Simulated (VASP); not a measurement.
Here is a VASP 6.6.1 calculation.

INCAR

```
ALGO = Normal
EDIFF = 1E-6
ENCUT = 500
GGA = PE
GGA_COMPAT = False
ISIF = 2
ISMEAR = 0
LASPH = True
LCHARG = False
LREAL = False
LWAVE = False
NBANDS = 30
NELM = 120
PREC = Accurate
SIGMA = 0.15
```

KPOINTS

```
k-points
0
Gamma
  22 22 7
```

The input POSCAR:

```
Ta
1.0
   -1.6593948201      1.6593948201     -1.6593948201
   -1.6593948201     -1.6593948201      1.6593948201
   -0.9956368921      6.6375792803      6.6375792803
Ta
4
Direct
   -0.2625000000     -0.2625000000      0.8750000000
    0.4625000000      0.4625000000      0.1250000000
   -0.1125000000     -0.1125000000      0.3750000000
    0.3125000000      0.3125000000      0.6250000000
```

Potentials or basis: VASP PAW PBE potentials, release 64 (Ta_pv).

Command:

```bash
$ cat potpaw_PBE.64/Ta_pv/POTCAR > POTCAR
$ mpirun -np 1 vasp_std > vasp.out
```

Predict the pressure.

3.2 GPa.

Estimate the band gap on the k mesh.

zero (bands 22 and 23 overlap by 1.23 eV).

Forces in eV/Å, atoms in the order of the input:
```
Ta  -1.732 -1.671 -1.671
Ta   1.732  1.671  1.671
Ta  -0.360 -0.082 -0.082
Ta   0.360  0.082  0.082
```

Caveat: the cell differs from its parent crystal (the part above a cut slid along it); the stress differs along the axes, from -1 to 5 GPa; spin-orbit coupling is left out, which moves the levels of the heavy elements; forces of over 1 eV/Å act on the atoms, so gaps and moduli don't describe the material at rest.

Timing: the PBE single point behind this (4 atoms in its input) took 32 min (wall time) on one MPI rank of virtual AMD Turin. The host was shared with other jobs, which can slow a run.
